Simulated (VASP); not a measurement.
# BN (P6_3/mmc) in VASP: a series of runs

The runs below take BN through single point, with PBE.

All numbers are computed with VASP 6.6.1; they aren't measurements. Logs are shortened: lines on timing, memory, paths and dates and some standing lists are left out, and cuts for length are marked.

### 1 The cell of the first run

The structure is hexagonal, space group P6_3/mmc (No. 194). Conventional cell: a = 2.567 Å, b = 2.567 Å, c = 6.828 Å, α = 90.00°, β = 90.00°, γ = 120.00°. B (site symmetry -6m2) has 3 N at 1.48 Å within 2.0 Å. Within 2.0 Å of N (site symmetry -6m2) lie 3 B at 1.48 Å.

### 2 Single point, PBE (strain +0.025 along x and y, +0.025 along z)

File INCAR:

```
ALGO = Normal ; EDIFF = 1E-6
ENCUT = 600 ; GGA = PE
GGA_COMPAT = F ; ISIF = 2
ISMEAR = 0 ; LASPH = T
LCHARG = F ; LREAL = F
LWAVE = F ; NBANDS = 16
NELM = 120 ; PREC = Accurate
SIGMA = 0.05
```

File KPOINTS:

```
k-points
0
Gamma
  12 12 4
```

File POSCAR:

```
BN
1.0
    2.5665914969      0.0000000000      0.0000000000
   -1.2832957485      2.2227334374      0.0000000000
    0.0000000000      0.0000000000      6.8277300000
B N
2 2
Direct
    0.3333333333      0.6666666667      0.2500000000
    0.6666666667      0.3333333333      0.7500000000
    0.3333333333      0.6666666667      0.7500000000
    0.6666666667      0.3333333333      0.2500000000
```

Potentials or basis: VASP PAW PBE potentials, release 64 (B, N).

On the command line:

```bash
$ cat potpaw_PBE.64/B/POTCAR potpaw_PBE.64/N/POTCAR > POTCAR
$ mpirun -np 1 vasp_std > vasp.out
```

OUTCAR:

```text
EDIFF = 1E-6
   ENCUT = 600
   GGA = PE
   ISIF = 2
   ISMEAR = 0
   LASPH = T
   LREAL = F
   NELM = 120
   PREC = Accurate

 ion  position               nearest neighbor table
   1  0.333  0.667  0.250-   4 1.48   4 1.48   4 1.48
   2  0.667  0.333  0.750-   3 1.48   3 1.48   3 1.48
   3  0.333  0.667  0.750-   2 1.48   2 1.48   2 1.48
   4  0.667  0.333  0.250-   1 1.48   1 1.48   1 1.48

  LATTYP: Found a hexagonal cell.
 ALAT       =     2.5665914969
 C/A-ratio  =     2.6602324555

  Lattice vectors:

 A1 = (   2.5665914969,   0.0000000000,   0.0000000000)
 A2 = (  -1.2832957485,   2.2227334374,   0.0000000000)
 A3 = (   0.0000000000,   0.0000000000,   6.8277300000)

Analysis of symmetry for initial positions (statically):
=====================================================================
 Subroutine PRICEL returns:
 Original cell was already a primitive cell.

 Routine SETGRP: Setting up the symmetry group for a
 hexagonal supercell.

 Subroutine GETGRP returns: Found 24 space group operations
 (whereof 12 operations were pure point group operations)
 out of a pool of 24 trial point group operations.

The static configuration has the point symmetry D_3d.
 The point group associated with its full space group is D_6h.

Analysis of symmetry for dynamics (positions and initial velocities):
=====================================================================
 Subroutine PRICEL returns:
 Original cell was already a primitive cell.

 Routine SETGRP: Setting up the symmetry group for a
 hexagonal supercell.

 Subroutine GETGRP returns: Found 24 space group operations
 (whereof 12 operations were pure point group operations)
 out of a pool of 24 trial point group operations.

The dynamic configuration has the point symmetry D_3d.
 The point group associated with its full space group is D_6h.

 Subroutine INISYM returns: Found 24 space group operations
 (whereof 12 operations are pure point group operations),
 and found     1 'primitive' translations

----------------------------------------------------------------------------------------

                                     Primitive cell

[... 91 lines left out ...]
   LASPH  =      T    aspherical Exc in radial PAW
   ENCUT  =  600.0 eV  44.10 Ry    6.64 a.u.   5.13  5.13 13.64*2*pi/ulx,y,z
   NELM   =    120;   NELMIN=  2; NELMDL= -5     # of ELM steps
   EDIFF  = 0.1E-05   stopping-criterion for ELM
   LREAL  =      F    real-space projection
   EDIFFG = 0.1E-04   stopping-criterion for IOM
   NSW    =      0    number of steps for IOM
   IBRION =     -1    ionic relax: 0-MD 1-quasi-New 2-CG
   NFREE  =      0    steps in history (QN), initial steepest desc. (CG)
   ISIF   =      2    stress and relaxation
   ISYM   =      2    0-nonsym 1-usesym 2-fastsym
   POTIM  = 0.5000    time-step for ionic-motion
   TEBEG  =    0.0;   TEEND  =   0.0 temperature during run
   PSTRESS=    0.0 pullay stress
   NELECT =      16.0000    total number of electrons
   NUPDOWN=      -1.0000    fix difference up-down
   EMIN   =  10.00;   EMAX   =-10.00  energy-range for DOS
   EFERMI =   0.00;   METHOD = LEGACY
   ISMEAR =     0;   SIGMA  =   0.05  broadening in eV -4-tet -1-fermi 0-gaus
   EFERMI_NEDOS =   21; number of points for ismear=-14 and -15
   IALGO  =     38    algorithm
   IMIX   =      4    mixing-type and parameters
     AMIX     =   0.40;   BMIX     =  1.00
     AMIX_MAG =   1.60;   BMIX_MAG =  1.00
  volume/ion in A,a.u.               =       9.74        65.71
  Fermi-wavevector in a.u.,A,eV,Ry     =   1.216955  2.299712 20.149963  1.480980
  Thomas-Fermi vector in A             =   2.352292
   LORBIT       =      0    0 simple, 1 ext, 2 COOP (PROOUT), +10 PAW based schemes
   GGA     = PE    functional components
   LHFCALC =     F    Hartree Fock is set to
   AEXX    =    0.0000 exact exchange contribution
   IVDW    =     0    specifies the selected vdW correction
   LEPSILON=     F    determine dielectric tensor
   LRPA    =     F    only Hartree local field effects (RPA)
 non-spin polarized calculation
 Gauss-broadening in eV      SIGMA  =   0.05
  energy-cutoff  :      600.00
  volume of cell :       38.95
 maximum number of plane-waves:      1314
 NGX is ok and might be reduce to    24

 number of electron      16.0000001 magnetization

 Free energy of the ion-electron system (eV)
  ---------------------------------------------------
  ext. energy  EPLUGINS =         0.00000000
  ---------------------------------------------------
  free energy    TOTEN  =       -35.07504115 eV

  energy without entropy =      -35.07504115  energy(sigma->0) =      -35.07504115

 E-fermi :   2.0688     XC(G=0):  -9.7384

 val. band max:        1.7488733101   @ k =   0.3333   0.3333   0.5000
 cond. band min:       5.9372892969   @ k =   0.5000   0.0000   0.0000
 fundamental gap:      4.1884159868
 Fermi energy:         2.0688453220

 k-point     1 :       0.0000    0.0000    0.0000
  band No.  band energies     occupation
      1     -15.5928      2.00000
      2     -15.3496      2.00000
      3      -3.9954      2.00000
      4      -2.0958      2.00000
      5       0.3385      2.00000
      6       0.3385      2.00000
[... 433 lines left out ...]
      3      -4.9782      2.00000
      4      -4.9304      2.00000
      5      -1.7532      2.00000
      6      -1.7158      2.00000
[... 8 lines left out ...]
     15      17.6369      0.00000
     16      19.2058      0.00000

 [... further k-points ...]

------------------------ aborting loop because EDIFF is reached ----------------------------------------

  FORCE on cell =-STRESS in cart. coord.  units (eV):
  Direction    XX          YY          ZZ          XY          YZ          ZX
  --------------------------------------------------------------------------------------
  -------------------------------------------------------------------------------------
  Total       -4.9081881     -4.9081881      0.4239720      0.0000000     -0.0000000      0.0000000
  in kB     -201.8883721   -201.8883721     17.4392312      0.0000000     -0.0000000      0.0000000
  external PRESSURE =    -128.7791710 kB  Pullay stress =       0.0000000 kB

 VOLUME and BASIS-vectors are now :
 -----------------------------------------------------------------------------
  energy-cutoff  :      600.00
  volume of cell :       38.95
      direct lattice vectors                 reciprocal lattice vectors
     2.566591497  0.000000000  0.000000000     0.389621800  0.224948251  0.000000000
    -1.283295749  2.222733437  0.000000000     0.000000000  0.449896503  0.000000000
     0.000000000  0.000000000  6.827730000     0.000000000  0.000000000  0.146461562

 POSITION                                       TOTAL-FORCE (eV/Angst)
 -----------------------------------------------------------------------------------
     -0.00000      1.48182      1.70693         0.000000     -0.000000      0.000000
      1.28330      0.74091      5.12080        -0.000000      0.000000      0.000000
     -0.00000      1.48182      5.12080         0.000000      0.000000      0.000000
      1.28330      0.74091      1.70693         0.000000      0.000000      0.000000
 -----------------------------------------------------------------------------------
    total drift:                               -0.000000      0.000000      0.000000

  FREE ENERGIE OF THE ION-ELECTRON SYSTEM (eV)
  ---------------------------------------------------
  free  energy   TOTEN  =       -35.0750411477 eV

  energy  without entropy=      -35.0750411477  energy(sigma->0) =      -35.07504115
```

stdout:

```text
POSCAR found type information on POSCAR B N
 POSCAR found :  2 types and       4 ions
 scaLAPACK will be used
 LDA part: xc-table for (Slater+PW92), standard interpolation
 POSCAR, INCAR and KPOINTS ok, starting setup
 FFT: planning ... GRIDC
 FFT: planning ... GRID_SOFT
 FFT: planning ... GRID
 WAVECAR not read
 entering main loop
```

Wall time 62 s (1 thread of Intel Xeon (Emerald Rapids), shared host); peak memory 0.18 GiB.

Results:

- Free energy: -35.0750 eV
- Pressure: -12.9 GPa
- Band gap on the k mesh: 4.19 eV (least direct gap 4.46 eV)

Stress tensor (GPa, compression positive):
```
-20.19   0.00   0.00
  0.00 -20.19   0.00
  0.00   0.00   1.74
```

Levels at points of the mesh, in eV from the valence-band top:
```tsv
k point	band 6	band 7	band 8	band 9	band 10	band 11
(0.00, 0.00, 0.00)	-1.41	-1.38	-1.38	5.08	9.74	10.88
(0.50, 0.00, 0.00)	-3.97	-1.31	-0.41	4.19	5.37	8.84
(0.00, 0.00, 0.50)	-1.39	-1.39	-1.39	7.20	7.20	11.00
(0.50, 0.00, 0.50)	-4.00	-0.84	-0.84	4.60	4.60	9.15
```

Caveat: the cell differs from its parent crystal (strain +0.025 along x and y, +0.025 along z); the stress differs along the axes, from -20 to 2 GPa; this functional lacks dispersion, which binds layers or chains, so the pressure and a relaxed spacing across them are unreliable. A k mesh can miss the band edges.

### 3 Single point, PBE (strain +0.025 along x and y, -0.025 along z)

File INCAR:

```
PREC     = Accurate       # precision mode
ENCUT    = 600            # plane-wave cutoff, eV
EDIFF    = 1E-6           # SCF threshold, eV
ISMEAR   = 0              # smearing method
SIGMA    = 0.05           # smearing width, eV
LREAL    = False          # projectors in reciprocal space
LASPH    = True           # aspherical terms in the spheres
NELM     = 120            # most SCF steps
ALGO     = Normal         # electronic algorithm
ISIF     = 2              # what is computed and relaxed
LWAVE    = False          # write WAVECAR
LCHARG   = True           # write CHGCAR
GGA      = PE             # functional
LELF     = True           # ELF
LVHAR    = True         
NBANDS   = 16             # bands
GGA_COMPAT= False
```

File KPOINTS:

```
regular mesh
0
Gamma
  12 12 4
```

POSCAR, as its differences from that of step 2:

```diff
@@ -4,3 +4,3 @@
    -1.2832957485      2.2227334374      0.0000000000
-    0.0000000000      0.0000000000      6.8277300000
+    0.0000000000      0.0000000000      6.4946700000
 B N
```

Potentials or basis: VASP PAW PBE potentials, release 64 (B, N).

On the command line:

```bash
$ cat potpaw_PBE.64/B/POTCAR potpaw_PBE.64/N/POTCAR > POTCAR
$ mpirun -np 1 vasp_std > vasp.out
```

Wall time 33 s (1 thread of Intel Xeon 8481C, shared host); peak memory 0.19 GiB.

The run converged. Its results:

| Item | Value |
| --- | --- |
| Free energy | -35.0431 eV |
| Pressure | -13.0 GPa |
| Band gap on the k mesh | 4.09 eV (least direct gap 4.43 eV) |

Stress tensor (GPa, compression positive):
```
-21.13   0.00   0.00
  0.00 -21.13   0.00
  0.00   0.00   3.26
```

Levels at points of the mesh, in eV from the valence-band top:
```csv
k point,band 4,band 5,band 6,band 7,band 8,band 9,band 10,band 11,band 12,band 13
"(0.00, 0.00, 0.00)",-3.59,-1.45,-1.45,-1.40,-1.40,5.32,10.20,10.88,10.88,11.04
"(0.50, 0.00, 0.00)",-8.57,-4.08,-3.99,-1.50,-0.34,4.09,5.55,8.84,9.11,12.50
"(0.00, 0.00, 0.50)",-4.94,-1.43,-1.43,-1.43,-1.43,7.68,7.68,10.96,10.96,10.96
"(0.50, 0.00, 0.50)",-8.63,-4.03,-4.03,-0.89,-0.89,4.55,4.55,9.14,9.14,13.29
```

Caveat: the cell differs from its parent crystal (strain +0.025 along x and y, -0.025 along z); the stress differs along the axes, from -21 to 3 GPa; this functional lacks dispersion, which binds layers or chains, so the pressure and a relaxed spacing across them are unreliable.

(Continued in part 2 of 2.)
